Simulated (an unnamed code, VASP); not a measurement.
**Two plane-wave programs on SiO2**

```xyz
12
Lattice="0.0000 4.7611 7.4099 2.3777 0.0000 7.4099 2.3777 4.7611 0.0000" Properties=species:S:1:pos:R:3 pbc="T T T"
Si    3.5665    7.1416    8.3504
Si    2.3777    4.7611    4.6454
Si    2.3777    4.7611   10.1744
Si    3.5665    7.1416   13.8794
O     1.7832    5.9514    5.5574
O     1.7832    3.5708    9.2624
O     2.9721    5.9514    9.2624
O     2.9721    3.5708    5.5574
O     2.3777    1.8001    7.4099
O     2.3777    7.7221    7.4099
O     1.1888    4.1806    3.7050
O     1.1888    0.5805    3.7050
```

Alike in both runs: task single point; functional r2SCAN; k mesh 6 × 6 × 6; occupations gaussian, width 0.02 eV; no spin polarisation.

|  | VASP | unnamed code |
| --- | --- | --- |
| version | VASP 6.6.1 | unnamed code |
| potentials or method | VASP PAW PBE potentials, release 64 (Si, O) | scalar-relativistic, plane waves, PAW |
| plane-wave cutoff (eV) | 520 | 500 |
| valence electrons in the cell | 64 | 64 |

|  | VASP | unnamed code | unnamed code less VASP |
| --- | --- | --- | --- |
| gap on the k mesh at the Fermi level (eV) | 6.26 | 6.26 | -0.001 |
| least direct gap on the mesh (eV) | 6.26 | 6.26 | -0.001 |
| pressure (GPa) | -2.8 | -3.0 | -0.17 |
| traceless stress, the component that is largest in VASP (GPa) | -0.14 | 0.01 | +0.145 |
| rms of the force components (eV/Å) | 0.011 | 0.001 | -0.0098 |

VASP's potentials were made for PBE, not for r2SCAN. Atom by atom the forces differ by 0.013 eV/Å (rms over components).

Time and hardware:

- unnamed code: 54 s of wall time on 2 threads of an Arm Neoverse V1, started by `dft run input.yaml --threads 2 --pin off --max-ram 5120MiB --backend cpu --events-out ev --progress --plain --runs-dir out`.

Each time is that of a single run on a shared host, so it is rough. A run may also have computed things that aren't shown. The unnamed code was a development build. These times show the scale of the cost.
